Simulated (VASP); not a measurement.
# GaAs in VASP: a series of runs

GaAs is run at these levels: PBE, r2SCAN; tasks: single point.

Program: VASP 6.6.1. These are calculated values, not measurements. Logs are shortened: lines on timing, memory, paths and dates and some standing lists are left out, and cuts for length are marked.

## (1) The cell of the first run

It takes space group I-4m2 (No. 119, tetragonal). Conventional cell: a = 4.007 Å, b = 4.007 Å, c = 5.489 Å, α = 90.00°, β = 90.00°, γ = 90.00°. Ga (site symmetry -4m2) has 4 As at 2.43 Å within 3.2 Å. Within 3.2 Å of As (site symmetry -4m2) lie 4 Ga at 2.43 Å.

## (2) Single point, PBE (uniaxial z strain -3.1%)

Input file INCAR:

```
SYSTEM = GaAs
PREC = Accurate ; ENCUT = 500
EDIFF = 1E-6 ; ISMEAR = -1
SIGMA = 0.02 ; LREAL = .FALSE.
LASPH = .TRUE. ; NELM = 120
ALGO = Normal ; ISIF = 2
LWAVE = .FALSE. ; LCHARG = .FALSE.
GGA = PE ; NBANDS = 16
GGA_COMPAT = .FALSE.
```

Input file KPOINTS:

```
regular mesh
0
G
  8 8 8
  0 0 0
```

Input file POSCAR:

```
GaAs
1.0
    0.0000000000      2.8330850947      2.7446928398
    2.8330850947      0.0000000000      2.7446928398
    2.8330850947      2.8330850947      0.0000000000
Ga As
1 1
Direct
    0.0000000000      0.0000000000      0.0000000000
    0.2500000000      0.2500000000      0.2500000000
```

Potentials or basis: VASP PAW PBE potentials, release 64 (Ga_d, As).

Command:

```console
> cat potpaw_PBE.64/Ga_d/POTCAR potpaw_PBE.64/As/POTCAR > POTCAR
> mpirun -np 1 vasp_std > vasp.out
```

OUTCAR:

```text
SYSTEM = GaAs
   PREC = Accurate
   ENCUT = 500
   EDIFF = 1E-6
   ISMEAR = -1
   LREAL = .FALSE.
   LASPH = .TRUE.
   NELM = 120
   ISIF = 2
   GGA = PE

 ion  position               nearest neighbor table
   1  0.000  0.000  0.000-   2 2.43   2 2.43   2 2.43   2 2.43
   2  0.250  0.250  0.250-   1 2.43   1 2.43   1 2.43   1 2.43

  LATTYP: Found a body centered tetragonal cell.
 ALAT       =     4.0065873643
 C/A-ratio  =     1.3700900993

  Lattice vectors:

 A1 = (   0.0000000000,  -2.8330850947,  -2.7446928398)
 A2 = (   0.0000000000,   2.8330850947,  -2.7446928398)
 A3 = (   2.8330850947,   0.0000000000,   2.7446928398)

Analysis of symmetry for initial positions (statically):
=====================================================================
 Subroutine PRICEL returns:
 Original cell was already a primitive cell.

 Routine SETGRP: Setting up the symmetry group for a
 body centered tetragonal supercell.

 Subroutine GETGRP returns: Found  8 space group operations
 (whereof  8 operations were pure point group operations)
 out of a pool of 16 trial point group operations.

The static configuration has the point symmetry D_2d.

Analysis of symmetry for dynamics (positions and initial velocities):
=====================================================================
 Subroutine PRICEL returns:
 Original cell was already a primitive cell.

 Routine SETGRP: Setting up the symmetry group for a
 body centered tetragonal supercell.

 Subroutine GETGRP returns: Found  8 space group operations
 (whereof  8 operations were pure point group operations)
 out of a pool of 16 trial point group operations.

The dynamic configuration has the point symmetry D_2d.

 Subroutine INISYM returns: Found  8 space group operations
 (whereof  8 operations are pure point group operations),
 and found     1 'primitive' translations

----------------------------------------------------------------------------------------

                                     Primitive cell

  volume of cell :      44.0598

  direct lattice vectors                    reciprocal lattice vectors
     0.000000000  2.833085095  2.744692840    -0.176486051  0.176486051  0.182169747
     2.833085095  0.000000000  2.744692840     0.176486051 -0.176486051  0.182169747
     2.833085095  2.833085095  0.000000000     0.176486051  0.176486051 -0.182169747

  length of vectors
     3.944579818  3.944579818  4.006587364     0.308999141  0.308999141  0.308999141

  position of ions in fractional coordinates (direct lattice)
     0.000000000  0.000000000  0.000000000
     0.250000000  0.250000000  0.250000000

  ion indices of the primitive-cell ions
   primitive index   ion index
                 1           1
                 2           2

----------------------------------------------------------------------------------------

 KPOINTS: regular mesh

Automatic generation of k-mesh.
 Grid dimensions read from file:
 generate k-points for:    8    8    8

 Generating k-lattice:

  Cartesian coordinates                     Fractional coordinates (reciprocal lattice)
    -0.022060756  0.022060756  0.022771218     0.125000000  0.000000000  0.000000000
     0.022060756 -0.022060756  0.022771218     0.000000000  0.125000000  0.000000000
     0.022060756  0.022060756 -0.022771218     0.000000000  0.000000000  0.125000000

  Length of vectors
     0.038624893  0.038624893  0.038624893

  Shift w.r.t. Gamma in fractional coordinates (k-lattice)
     0.000000000  0.000000000  0.000000000

 Subroutine IBZKPT returns following result:
 ===========================================

 Found     59 irreducible k-points:

 Following reciprocal coordinates:
            Coordinates               Weight
  0.000000  0.000000  0.000000      1.000000
  0.125000  0.000000  0.000000      8.000000
  0.250000  0.000000  0.000000      8.000000
  0.375000  0.000000  0.000000      8.000000
  0.500000  0.000000  0.000000      4.000000
  0.125000  0.125000  0.000000      2.000000
[... 16 lines left out ...]
  0.250000  0.000000  0.125000     16.000000
  0.375000  0.000000  0.125000     16.000000
 [... further k-points ...]
   k-points           NKPTS =     59   k-points in BZ     NKDIM =     59   number of bands    NBANDS=     16
   number of dos      NEDOS =    301   number of ions     NIONS =      2
   total plane-waves  NPLWV =  27000
   dimension x,y,z NGX =    30 NGY =   30 NGZ =   30
   dimension x,y,z NGXF=    60 NGYF=   60 NGZF=   60
   ions per type =               1   1
   NGX,Y,Z   is equivalent  to a cutoff of  12.64, 12.64, 12.45 a.u.
   NGXF,Y,Z  is equivalent  to a cutoff of  25.29, 25.29, 24.90 a.u.
 SYSTEM =  GaAs
   PREC   = accura    normal or accurate (medium, high low for compatibility)
   ISTART =      0    job   : 0-new  1-cont  2-samecut
   ICHARG =      2    charge: 1-file 2-atom 10-const
   ISPIN  =      1    spin polarized calculation?
   LNONCOLLINEAR =      F non collinear calculations
   LSORBIT =      F    spin-orbit coupling
   LASPH  =      T    aspherical Exc in radial PAW
   ENCUT  =  500.0 eV  36.75 Ry    6.06 a.u.   7.19  7.19  7.30*2*pi/ulx,y,z
   NELM   =    120;   NELMIN=  2; NELMDL= -5     # of ELM steps
   EDIFF  = 0.1E-05   stopping-criterion for ELM
   LREAL  =      F    real-space projection
   EDIFFG = 0.1E-04   stopping-criterion for IOM
   NSW    =      0    number of steps for IOM
   IBRION =     -1    ionic relax: 0-MD 1-quasi-New 2-CG
   NFREE  =      0    steps in history (QN), initial steepest desc. (CG)
   ISIF   =      2    stress and relaxation
   ISYM   =      2    0-nonsym 1-usesym 2-fastsym
   POTIM  = 0.5000    time-step for ionic-motion
   TEBEG  =    0.0;   TEEND  =   0.0 temperature during run
   PSTRESS=    0.0 pullay stress
   NELECT =      18.0000    total number of electrons
   NUPDOWN=      -1.0000    fix difference up-down
   EMIN   =  10.00;   EMAX   =-10.00  energy-range for DOS
   EFERMI =   0.00;   METHOD = LEGACY
   ISMEAR =    -1;   SIGMA  =   0.02  broadening in eV -4-tet -1-fermi 0-gaus
   EFERMI_NEDOS =   21; number of points for ismear=-14 and -15
   IALGO  =     38    algorithm
   IMIX   =      4    mixing-type and parameters
     AMIX     =   0.40;   BMIX     =  1.00
     AMIX_MAG =   1.60;   BMIX_MAG =  1.00
  volume/ion in A,a.u.               =      22.03       148.67
  Fermi-wavevector in a.u.,A,eV,Ry     =   1.214744  2.295533 20.076789  1.475602
  Thomas-Fermi vector in A             =   2.350154
   LORBIT       =      0    0 simple, 1 ext, 2 COOP (PROOUT), +10 PAW based schemes
   GGA     = PE    functional components
   LHFCALC =     F    Hartree Fock is set to
   AEXX    =    0.0000 exact exchange contribution
   IVDW    =     0    specifies the selected vdW correction
   LEPSILON=     F    determine dielectric tensor
   LRPA    =     F    only Hartree local field effects (RPA)
 non-spin polarized calculation
  energy-cutoff  :      500.00
  volume of cell :       44.06
 maximum number of plane-waves:      1142
 NGX is ok and might be reduce to    30
   NGX = 15   NGY = 15   NGZ = 15

 number of electron      18.0000007 magnetization

 Free energy of the ion-electron system (eV)
  ---------------------------------------------------
  ext. energy  EPLUGINS =         0.00000000
  ---------------------------------------------------
  free energy    TOTEN  =        -8.21066210 eV

  energy without entropy =       -8.21066210  energy(sigma->0) =       -8.21066210

 E-fermi :   4.5825     XC(G=0):  -9.7021

 val. band max:        4.2891512322   @ k =   0.0000   0.0000   0.0000
 cond. band min:       4.8757627301   @ k =   0.0000   0.0000   0.0000
 fundamental gap:      0.5866114980
 Fermi energy:         4.5825065786

 k-point     1 :       0.0000    0.0000    0.0000
  band No.  band energies     occupation
      1     -10.6875      2.00000
      2     -10.6875      2.00000
      3     -10.6796      2.00000
      4     -10.6023      2.00000
      5     -10.5972      2.00000
      6      -8.7349      2.00000
[... 8 lines left out ...]
     15      14.0486      0.00000
     16      14.6292      0.00000

 k-point     2 :       0.1250    0.0000    0.0000
  band No.  band energies     occupation
      1     -10.7006      2.00000
      2     -10.6836      2.00000
      3     -10.6780      2.00000
      4     -10.6027      2.00000
      5     -10.5972      2.00000
      6      -8.5453      2.00000
[... 8 lines left out ...]
     15      13.2629      0.00000
     16      13.6569      0.00000

 k-point     3 :       0.2500    0.0000    0.0000
  band No.  band energies     occupation
      1     -10.7330      2.00000
      2     -10.6752      2.00000
      3     -10.6701      2.00000
      4     -10.6027      2.00000
      5     -10.5961      2.00000
      6      -8.0155      2.00000
[... 8 lines left out ...]
     15      13.1701      0.00000
     16      13.4623      0.00000

 k-point     4 :       0.3750    0.0000    0.0000
  band No.  band energies     occupation
      1     -10.7618      2.00000
      2     -10.6685      2.00000
      3     -10.6637      2.00000
      4     -10.6009      2.00000
      5     -10.5931      2.00000
      6      -7.3019      2.00000
[... 8 lines left out ...]
     15      14.4169      0.00000
     16      14.5161      0.00000
[... 324 lines left out ...]
 k-point    22 :       0.1250    0.0000    0.1250
  band No.  band energies     occupation
      1     -10.7106      2.00000
      2     -10.6796      2.00000
      3     -10.6727      2.00000
      4     -10.6027      2.00000
      5     -10.5977      2.00000
      6      -8.4870      2.00000
[... 8 lines left out ...]
     15      13.1120      0.00000
     16      14.6969      0.00000

 k-point    23 :       0.2500    0.0000    0.1250
  band No.  band energies     occupation
      1     -10.7354      2.00000
      2     -10.6716      2.00000
      3     -10.6658      2.00000
      4     -10.6046      2.00000
      5     -10.5965      2.00000
      6      -8.0733      2.00000
[... 8 lines left out ...]
     15      14.2470      0.00000
     16      14.5786      0.00000

 k-point    24 :       0.3750    0.0000    0.1250
  band No.  band energies     occupation
      1     -10.7609      2.00000
      2     -10.6657      2.00000
      3     -10.6594      2.00000
      4     -10.6037      2.00000
      5     -10.5948      2.00000
      6      -7.4054      2.00000
[... 8 lines left out ...]
     15      14.4005      0.00000
     16      15.2705      0.00000

 [... further k-points ...]
[... 5 lines left out ...]
  --------------------------------------------------------------------------------------
  -------------------------------------------------------------------------------------
  Total        1.3387266      1.3387266      1.8204782      0.0000000      0.0000000      0.0000000
  in kB       48.6809992     48.6809992     66.1992517      0.0000000      0.0000000      0.0000000
  external PRESSURE =      54.5204167 kB  Pullay stress =       0.0000000 kB

 VOLUME and BASIS-vectors are now :
 -----------------------------------------------------------------------------
  energy-cutoff  :      500.00
  volume of cell :       44.06
      direct lattice vectors                 reciprocal lattice vectors
     0.000000000  2.833085095  2.744692840    -0.176486051  0.176486051  0.182169747
     2.833085095  0.000000000  2.744692840     0.176486051 -0.176486051  0.182169747
     2.833085095  2.833085095  0.000000000     0.176486051  0.176486051 -0.182169747

 POSITION                                       TOTAL-FORCE (eV/Angst)
 -----------------------------------------------------------------------------------
      0.00000      0.00000      0.00000        -0.000000     -0.000000      0.000000
      1.41654      1.41654      1.37235         0.000000      0.000000      0.000000
 -----------------------------------------------------------------------------------
    total drift:                                0.000000      0.000000     -0.000001

  FREE ENERGIE OF THE ION-ELECTRON SYSTEM (eV)
  ---------------------------------------------------
  free  energy   TOTEN  =        -8.2106620995 eV

  energy  without entropy=       -8.2106620985  energy(sigma->0) =       -8.21066210
```

Run time: 62 s. Hardware: 1 thread of Intel Xeon 8259CL, shared host; peak memory 0.19 GiB.

Results:

| Quantity | Value |
| --- | --- |
| Free energy | -8.2107 eV |
| Pressure | 5.5 GPa |
| Band gap on the k mesh | 0.59 eV, direct |

Stress tensor (GPa, compression positive):
```
4.87 0.00 0.00
0.00 4.87 0.00
0.00 0.00 6.62
```

Caveat: the cell differs from its parent crystal (uniaxial z strain -3.1%). A k mesh can miss the band edges.

## (3) Single point, PBE (strain along [111] -0.6%)

Input file INCAR:

```
SYSTEM = GaAs
  ALGO = Normal
  EDIFF = 1E-6
  ENCUT = 500
  GGA = PE
  GGA_COMPAT = .FALSE.
  ISIF = 2
  ISMEAR = -1
  LASPH = .TRUE.
  LCHARG = .FALSE.
  LREAL = .FALSE.
  LWAVE = .FALSE.
  NBANDS = 16
  NELM = 120
  PREC = Accurate
  SIGMA = 0.02
```

Input file KPOINTS:

```
k-points
0
G
  8 8 8
  0 0 0
```

Input file POSCAR:

```
GaAs
1.0
   -0.0109545957      2.8221304990      2.8221304990
    2.8221304990     -0.0109545957      2.8221304990
    2.8221304990      2.8221304990     -0.0109545957
Ga As
1 1
Direct
   -0.0002598000     -0.0002598000     -0.0002598000
    0.2502598000      0.2502598000      0.2502598000
```

Potentials or basis: VASP PAW PBE potentials, release 64 (Ga_d, As).

Command:

```console
> cat potpaw_PBE.64/Ga_d/POTCAR potpaw_PBE.64/As/POTCAR > POTCAR
> mpirun -np 1 vasp_std > vasp.out
```

Run time: 69 s. Hardware: 1 thread of Intel Xeon 8259CL, shared host; peak memory 0.2 GiB.

The run converged. Its results:

* Free energy: -8.2474 eV
* Pressure: 3.4 GPa
* Largest force: 0.005 eV/Å
* Band gap on the k mesh: 0.48 eV, direct

Forces in eV/Å, atoms in the order of the input:
```
Ga  -0.003 -0.003 -0.003
As   0.003  0.003  0.003
```

Stress tensor (GPa, compression positive):
```
3.38 0.22 0.22
0.22 3.38 0.22
0.22 0.22 3.38
```

Levels at points of the mesh, in eV from the valence-band top:
| k point | band 5 | band 6 | band 7 | band 8 | band 9 | band 10 | band 11 | band 12 | band 13 | band 14 |
| --- | --- | --- | --- | --- | --- | --- | --- | --- | --- | --- |
| (0.00, 0.00, 0.00) | -14.76 | -12.75 | -0.04 | -0.04 | 0.00 | 0.48 | 3.68 | 3.68 | 3.74 | 7.56 |
| (0.50, 0.00, 0.00) | -14.75 | -10.99 | -6.67 | -1.17 | -1.15 | 0.99 | 4.60 | 4.63 | 7.73 | 10.35 |
| (0.50, 0.50, 0.00) | -14.74 | -10.25 | -6.84 | -2.73 | -2.68 | 1.43 | 1.63 | 10.12 | 10.14 | 10.95 |
| (0.50, 0.50, 0.50) | -14.75 | -10.96 | -6.65 | -1.20 | -1.20 | 0.91 | 4.58 | 4.58 | 7.69 | 10.40 |

Caveat: the cell differs from its parent crystal (strain along [111] -0.6%).

## (4) Single point, r2SCAN (strain along [111] -0.6%)

POSCAR is that of step 3.

Input file INCAR.step1:

```
SYSTEM = GaAs
PREC = Accurate
ENCUT = 550
ISMEAR = 0
SIGMA = 0.01
LREAL = .FALSE.
LASPH = .TRUE.
NELM = 120
NBANDS = 16
GGA = PE
ALGO = Normal
EDIFF = 1E-5
LWAVE = .TRUE.
LCHARG = .FALSE.
GGA_COMPAT = .FALSE.
```

Input file INCAR.step2:

```
SYSTEM = GaAs
PREC = Accurate
ENCUT = 550
EDIFF = 1E-6
ISMEAR = 0
SIGMA = 0.01
LREAL = .FALSE.
LASPH = .TRUE.
NELM = 120
ALGO = Normal
ISIF = 2
LWAVE = .FALSE.
LCHARG = .FALSE.
METAGGA = R2SCAN
LMIXTAU = .TRUE.
NBANDS = 16
ISTART = 1
GGA_COMPAT = .FALSE.
```

Input file KPOINTS:

```
Automatic mesh
0
G
  8 8 8
  0 0 0
```

Command:

```console
> cat potpaw_PBE.64/Ga_d/POTCAR potpaw_PBE.64/As/POTCAR > POTCAR
> cp INCAR.step1 INCAR
> mpirun -np 1 vasp_std > vasp.out
> cp INCAR.step2 INCAR
> mpirun -np 1 vasp_std > vasp.out
```

It took 3.2 min on 1 thread of Intel Xeon 8259CL, shared host; peak memory 0.22 GiB.

Results (log left out):

| Property | Result |
| --- | --- |
| Free energy | -27.0523 eV |
| Pressure | 0.6 GPa |
| Band gap on the k mesh | 0.96 eV, direct |

Stress tensor (GPa, compression positive):
```
0.56 0.23 0.23
0.23 0.56 0.23
0.23 0.23 0.56
```

Levels at points of the mesh, in eV from the valence-band top:
```csv
k point,band 7,band 8,band 9,band 10,band 11,band 12
"(0.00, 0.00, 0.00)",-0.05,-0.05,0.00,0.96,3.99,3.99
"(0.50, 0.00, 0.00)",-6.84,-1.22,-1.19,1.35,4.96,4.98
"(0.50, 0.50, 0.00)",-7.02,-2.83,-2.78,1.72,1.92,10.81
"(0.50, 0.50, 0.50)",-6.83,-1.24,-1.24,1.27,4.93,4.93
```

Caveat: the cell differs from its parent crystal (strain along [111] -0.6%); the PAW data sets were made with another functional, which shifts forces and pressure a little.

## (5) The runs side by side

| level | cell | cutoff (eV) | smearing | gap on the mesh (eV) | pressure (GPa) |
| --- | --- | --- | --- | --- | --- |
| PBE | a = 3.945, b = 3.945, c = 4.007 Å, angles 59.5, 59.5, 61.0°, 2 atoms | 500 | fermi-dirac 0.02 eV | 0.59 | 5.5 |
| PBE | a = 3.991 Å, angles 60.3°, 2 atoms | 500 | fermi-dirac 0.02 eV | 0.48 | 3.4 |
| r2SCAN | a = 3.991 Å, angles 60.3°, 2 atoms | 550 | gaussian 0.01 eV | 0.96 | 0.6 |

Alike in all rows: task single point; potentials or basis VASP PAW PBE potentials, release 64 (Ga_d, As); no spin polarisation; k mesh 8 × 8 × 8.

Caveats: the PAW data sets were made with another functional, which shifts forces and pressure a little (some runs).

Total energies depend on the potentials used, so only differences within one code and one set of settings carry meaning.
